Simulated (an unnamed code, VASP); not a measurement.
# Two plane-wave programs on KI

INCAR

```
SYSTEM = KI
PREC     = Accurate       ! precision mode
ENCUT    = 400            ! plane-wave cutoff, eV
EDIFF    = 1E-8           ! SCF threshold, eV
ISMEAR   = -1             ! smearing method
SIGMA    = 0.01           ! smearing width, eV
LREAL    = .FALSE.        ! projectors in reciprocal space
LASPH    = .TRUE.         ! aspherical terms in the spheres
NELM     = 120            ! most SCF steps
ALGO     = Normal         ! electronic algorithm
ISIF     = 2              ! what is computed and relaxed
LWAVE    = .FALSE.        ! write WAVECAR
LCHARG   = .FALSE.        ! write CHGCAR
GGA      = PS             ! functional
LEFG     = .TRUE.       
NBANDS   = 15             ! bands
GGA_COMPAT= .FALSE.
```

Contents of KPOINTS:

```
regular mesh
0
G
  8 8 8
  0 0 0
```

Contents of POSCAR:

```
KI
1.0
    0.0000000000      3.4893045000      3.5245500000
    3.4893045000      0.0000000000      3.5245500000
    3.4893045000      3.4893045000      0.0000000000
K I
1 1
Direct
    0.0000000000      0.0000000000      0.0000000000
    0.5000000000      0.5000000000      0.5000000000
```

Input for the unnamed code:

```yaml
crystal:
  lattice:
    - [0.0, 3.4893045, 3.52455]
    - [3.4893045, 0.0, 3.52455]
    - [3.4893045, 3.4893045, 0.0]
  atoms:
    - { symbol: K, position: [0.0, 0.0, 0.0] }
    - { symbol: I, position: [0.5, 0.5, 0.5] }
kpoints:
  mp_grid: { grid: [8, 8, 8] }
scf:
  occupations: { method: fermi_dirac, width: 0.01 }
hamiltonian:
  xc: pbesol
  pseudopotentials: { kind: paw }
output:
  forces: true
  stress: true
  eigenvalues: true
  efg: { contact_densities: true }
```

Change from the starting cell: equal xx and yy strain of -1 %, PAW files.

Alike in both runs: task electric field gradients; functional PBEsol; k mesh 8 × 8 × 8; occupations fermi-dirac, width 0.01 eV; no spin polarisation.

|  | VASP | unnamed code |
| --- | --- | --- |
| version | VASP 6.6.1 | unnamed code |
| potentials or method | VASP PAW PBE potentials, release 64 (K_sv, I) | PAW with the unnamed code's default frozen-core files, scalar-relativistic |
| plane-wave cutoff (eV) | 400 | 420 |
| valence electrons in the cell | 16 | 26 |

VASP gave:

- gap on the k mesh at the Fermi level (eV): 3.87
- pressure (GPa): 0.1
- traceless stress, the component that is largest in VASP (GPa): -0.18
- size of Vzz on the site where it differs most (V/Å²): 2.5

Problem. What did the unnamed code give for the same quantities?

Solution. gap on the k mesh at the Fermi level (eV): 3.88; pressure (GPa): 0.0; traceless stress, the component that is largest in VASP (GPa): -0.17; size of Vzz on the site where it differs most (V/Å²): 2.4.

VASP's potentials were made for PBE, not for PBEsol. With one functional, cell and mesh, what is left measures potentials, basis and numerics. VASP's potentials hold 16 valence electrons a cell and the unnamed code's 26, so a difference there can come from the potentials and not from the codes.

Spin-orbit coupling is off throughout.

Run times:

- unnamed code: 5 s of wall time on 1 thread of an Intel Xeon Platinum 8375C (Ice Lake), started by `dft run input.yaml --threads 1 --pin off --max-ram 3072MiB --backend cpu --events-out ev --progress --plain --runs-dir out`.

Each time is that of a single run on a host shared with other jobs, which can slow it. A time includes anything else that the run computed. The unnamed code was a development build.
